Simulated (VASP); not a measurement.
Write the native input for VASP 6.6.1 that does the following.

```yaml
Task: single point
Functional: PBE
Potentials_or_basis: VASP PAW PBE potentials, release 64 (Ga_d, As)
Cutoff: 400 eV
k_mesh: 9 × 9 × 1
Occupations: gaussian, width 0.02 eV
Spin: no spin polarisation
Dipole_correction: yes
Further_INCAR_settings: ALGO = Normal; EDIFF = 1e-06; NBANDS = 16; NELMDL = -8
```

The structure of GaAs lies in POSCAR:

```
GaAs
1.0
    4.1180000000      0.0000000000      0.0000000000
   -2.0590000000      3.5662926128      0.0000000000
    0.0000000000      0.0000000000     28.0000000000
Ga As
1 1
Direct
    0.3333333333      0.6666666667      0.5153035714
    0.6666666667      0.3333333333      0.4846964286
```

One way to write it, as run:

INCAR

```
PREC = Accurate
ENCUT = 400
EDIFF = 1E-6
ISMEAR = 0
SIGMA = 0.02
LREAL = False
LASPH = True
NELM = 120
ALGO = Normal
ISIF = 2
LWAVE = False
LCHARG = False
LDIPOL = True
IDIPOL = 3
DIPOL = 0.5 0.5 0.500
GGA = PE
NBANDS = 16
GGA_COMPAT = False
NELMDL = -8
```

KPOINTS

```
regular mesh
0
Gamma
  9 9 1
```

Potentials or basis: VASP PAW PBE potentials, release 64 (Ga_d, As).

Run with:

```console
$ cat potpaw_PBE.64/Ga_d/POTCAR potpaw_PBE.64/As/POTCAR > POTCAR
$ mpirun -np 1 vasp_std > vasp.out
```

It gave:

```
Largest force          : 1.073 eV/Å
Band gap on the k mesh : 1.06 eV (least direct gap 1.08 eV)
```

Run time: 110 s on 1 thread of Intel Xeon 8481C (shared host), peak memory 0.4 GiB.
